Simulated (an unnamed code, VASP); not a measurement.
**YTaTe2I in VASP and in the unnamed code**

```
CELL_PARAMETERS angstrom
3.79016 0.00000 0.00000
0.00000 3.79016 0.00000
0.00000 0.00000 13.72967
ATOMIC_POSITIONS crystal
Y 0.50000 0.50000 0.50000
Ta 0.00000 0.00000 0.00000
Te 0.50000 0.50000 0.71440
Te 0.50000 0.50000 0.28560
I 0.50000 0.50000 0.00000
```

Alike in both runs: functional PBE; k mesh 4 × 4 × 2; occupations gaussian, width 0.2 eV; no spin polarisation.

The unnamed code relaxed the structure, and its values are those at the end. VASP's run is a single point on that final structure, the one shown.

|  | VASP | unnamed code |
| --- | --- | --- |
| version | VASP 6.6.1 | unnamed code |
| potentials or method | VASP PAW PBE potentials, release 64 (Y_sv, Ta_pv, Te, I) | scalar-relativistic, plane waves, PAW |
| plane-wave cutoff (eV) | 520 | 420 |
| valence electrons in the cell | 41 | 73 |

|  | VASP | unnamed code | unnamed code less VASP |
| --- | --- | --- | --- |
| gap on the k mesh at the Fermi level (eV) | none | none | - |
| pressure (GPa) | 0.0 | 0.0 | +0.03 |
| rms of the force components (eV/Å) | 0.017 | 0.017 | -0.0009 |

A gap of «none» marks a metal or a gap that the smearing closes. VASP's potentials hold 41 valence electrons a cell and the unnamed code's 73, so a difference there can come from the potentials and not from the codes.

The k mesh is coarse, so the values compare programs but aren't converged. Neither program's run includes spin-orbit coupling.

Cost of the runs:

|  | VASP | unnamed code |
| --- | --- | --- |
| wall time | not given | 112 s |
| run on | 1 core | 1 thread |
| processor | Intel Xeon 8259CL | Arm Neoverse V1 |
| launch command | `mpirun -np 1 vasp_std > vasp.out` | `dft run input.yaml --threads 1 --pin off --max-ram 2560MiB --backend cpu --events-out ev --progress --plain --runs-dir out` |

Each time is that of a single run on a host shared with other jobs, which can slow it. The unnamed code's time covers its whole relaxation, of 14 steps. The unnamed code was a development build. These times show the scale of the cost.
